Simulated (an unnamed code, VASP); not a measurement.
One calculation of Na, two programs

POSCAR

```
Na
1.0
    0.0000000000      2.6628244787      2.6628244787
    2.6628244787      0.0000000000      2.6628244787
    2.6628244787      2.6628244787      0.0000000000
Na
1
Direct
    0.0000000000      0.0000000000      0.0000000000
```

Contents of INCAR.step1:

```
PREC = Accurate
ENCUT = 520
EDIFF = 1E-5
ISMEAR = 0
SIGMA = 0.05
LREAL = F
LASPH = T
NELM = 100
ALGO = Normal
ISIF = 2
LWAVE = T
NBANDS = 10
GGA = PE
```

INCAR.step2

```
PREC = Accurate
ENCUT = 520
EDIFF = 1E-6
ISMEAR = 0
SIGMA = 0.05
LREAL = F
LASPH = T
NELM = 100
ALGO = Normal
ISIF = 2
LWAVE = F
LCHARG = T
GGA = PE
LHFCALC = T
HFSCREEN = 0.2079
PRECFOCK = Normal
LELF = T
LVHAR = T
NBANDS = 10
ISTART = 1
```

File KPOINTS:

```
regular mesh
0
Gamma
  8 8 8
```

Input for the unnamed code:

```yaml
crystal:
  lattice:
    - [0.0, 2.6628244787, 2.6628244787]
    - [2.6628244787, 0.0, 2.6628244787]
    - [2.6628244787, 2.6628244787, 0.0]
  atoms:
    - { symbol: Na, position: [0.0, 0.0, 0.0] }
basis:
  ecutwfc: 600
  ecutrho_ratio: 5
kpoints:
  mp_grid: { grid: [8, 8, 8] }
  band_path:
    path:
      - [[0.0, 0.0, 0.0], [0.5, 0.0, 0.5], [0.625, 0.25, 0.625]]
      - [[0.375, 0.375, 0.75], [0.0, 0.0, 0.0], [0.5, 0.5, 0.5], [0.5, 0.25, 0.75], [0.5, 0.0, 0.5]]
    npoints: 4
hamiltonian:
  xc: hse06
scf:
  occupations: { method: gaussian, width: 0.05 }
  n_extra_bands: 7
output:
  forces: true
  stress: true
  eigenvalues: true
  populations: true
  dos: { projected: true, de: 0.02 }
  bader: false
```

Alike in both runs: task single point; functional HSE06; k mesh 8 × 8 × 8; occupations gaussian, width 0.05 eV; no spin polarisation.

```csv
,VASP,unnamed code
version,VASP 6.6.1,unnamed code
potentials or method,"VASP PAW PBE potentials, release 64 (Na_pv)","scalar-relativistic, plane waves, PAW"
plane-wave cutoff (eV),520,600
valence electrons in the cell,7,9
```

```csv
,VASP,unnamed code,unnamed code less VASP
gap on the k mesh at the Fermi level (eV),none,none,-
pressure (GPa),0.0,0.0,+0.03
```

A gap of «none» marks a metal or a gap that the smearing closes. VASP's potentials hold 7 valence electrons a cell and the unnamed code's 9, so a difference there can come from the potentials and not from the codes. The unnamed code's warnings: filled band counts differ across k points, stress exchange threshold loose, stress scf threshold loose.
